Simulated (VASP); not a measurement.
System: Na, in a box.

```
Na
1.0
    10.50000    0.00000    0.00000
     0.00000   11.00000    0.00000
     0.00000    0.00000   11.50000
Na
1
Direct
  0.50000 0.50455 0.50000
```

Base run:

* Program: VASP 6.6.1
* Functional: r2SCAN
* Dispersion: rVV10
* Potentials or basis: VASP PAW PBE potentials, release 64 (Na_pv)
* Cutoff: 440 eV
* k mesh: 1 × 1 × 1
* Occupations: gaussian, width 0.005 eV
* Spin: collinear spin
* Starting moments: [0.5] μB

Its results: gap between the frontier levels 1.37 eV; net moment 1.00 μB per cell; site moments Na +0.11 μB.

The run is repeated on the same cell with these changes: functional from r2SCAN to HSE06; dispersion from rVV10 to D3(BJ); cutoff from 440 eV to 400 eV. What comes out?

Gap between the frontier levels 2.04 eV; net moment 1.00 μB per cell; site moments Na +0.11 μB.

Several settings changed at once.

Of two timed runs behind this, the shorter needed 18 min of wall time and the longer 22 min, on one MPI rank of Intel Xeon 8481C. Among them: HSE06+D3(BJ) single point, 18 min. Launch command: `mpirun -np 1 vasp_gam > vasp.out`. The hosts were shared, so the times are rough.
